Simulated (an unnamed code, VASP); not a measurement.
Two plane-wave programs on C

```
C
1.0
     0.00000    1.76575    1.76575
     1.76575    0.00000    1.76575
     1.76575    1.76575    0.00000
C
2
Direct
  0.00000 0.00000 0.00000
  0.25000 0.25000 0.25000
```

Alike in both runs: task single point; functional LDA; k mesh 12 × 12 × 12; occupations gaussian, width 0.02 eV; no spin polarisation.

```csv
,VASP,unnamed code
version,VASP 6.6.1,unnamed code
potentials or method,"VASP PAW LDA potentials, release 64 (C_h)","scalar-relativistic, plane waves, PAW"
plane-wave cutoff (eV),1300,420
valence electrons in the cell,8,8
```

The unnamed code gave:

| Property | Result |
| --- | --- |
| gap on the k mesh at the Fermi level (eV) | 4.20 |
| least direct gap on the mesh (eV) | 5.62 |
| pressure (GPa) | 0.0 |

Q: Which values does VASP return?

A: gap on the k mesh at the Fermi level (eV): 4.20; least direct gap on the mesh (eV): 5.63; pressure (GPa): 1.0.

The unnamed code warns that its potentials were made for another functional, while VASP's fit it. LDA's correlation is that of Perdew and Zunger in VASP and of Perdew and Wang (1992) in the unnamed code.

Run times:

|  | VASP | unnamed code |
| --- | --- | --- |
| wall time | not given | 0.82 s |
| run on | 1 core | 2 threads |
| processor | Intel Xeon Platinum 8259CL (Skylake/Cascade Lake) | Intel Xeon Platinum 8488C (Sapphire Rapids) |
| launch command | `mpirun -np 1 vasp_std > vasp.out` | `dft run input.yaml --threads 2 --pin off --max-ram 5120MiB --backend cpu --events-out ev --progress --plain --runs-dir out` |

Each run was timed once on a host shared with other jobs, which can slow it. A time includes anything else that the run computed. The unnamed code was a development build.
